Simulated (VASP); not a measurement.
A run of VASP 6.6.1 is set up as follows.

INCAR

```
SYSTEM = Nd3BeCl
PREC = Accurate ; ENCUT = 600
EDIFF = 1E-6 ; ISMEAR = 0
SIGMA = 0.1 ; LREAL = .False.
LASPH = .True. ; NELM = 200
ALGO = Normal ; ISIF = 2
LWAVE = .False. ; LCHARG = .False.
GGA = PE ; NBANDS = 29
GGA_COMPAT = .False. ; LMAXMIX = 6
```

KPOINTS

```
Automatic mesh
0
Gamma
  4 4 4
  0 0 0
```

File POSCAR:

```
Nd3BeCl
1.0
    4.4787008100      0.0000000000      0.0000000000
    0.0000000000      4.4787008100      0.0000000000
    0.0000000000      0.0000000000      5.8199571300
Nd Be Cl
3 1 1
Direct
    0.5000000000      0.0000000000      0.1874479200
    0.0000000000      0.5000000000      0.1874479200
    0.5000000000      0.5000000000      0.8953488300
    0.5000000000      0.5000000000      0.2674052100
    0.0000000000      0.0000000000      0.5138575400
```

Potentials or basis: VASP PAW PBE potentials, release 64 (Nd_3, Be, Cl), 4f in core.

Command:

```console
$ cat potpaw_PBE.64/Nd_3/POTCAR potpaw_PBE.64/Be/POTCAR potpaw_PBE.64/Cl/POTCAR > POTCAR
$ mpirun -np 1 vasp_std > vasp.out
```

(1) Estimate the largest force.

(2) What does it give for the pressure?

(3) Estimate the band gap on the k mesh.

## Answers

(1) 7.858 eV/Å.

(2) 26.3 GPa.

(3) zero (bands 21 and 22 overlap by 0.74 eV).

Caveat: the stress differs along the axes, from 20 to 30 GPa; spin-orbit coupling is left out, which moves the levels of the heavy elements; the 4f electrons are frozen in the core, so they carry no moment and show no levels; the run has no spin polarisation; forces of over 1 eV/Å act on the atoms, so gaps and moduli don't describe the material at rest.

Cost: the PBE single point behind this (5 atoms in its input) took 29 s (wall time) on one MPI rank of Intel Xeon 6975P-C (Granite Rapids). The host was shared with other jobs.
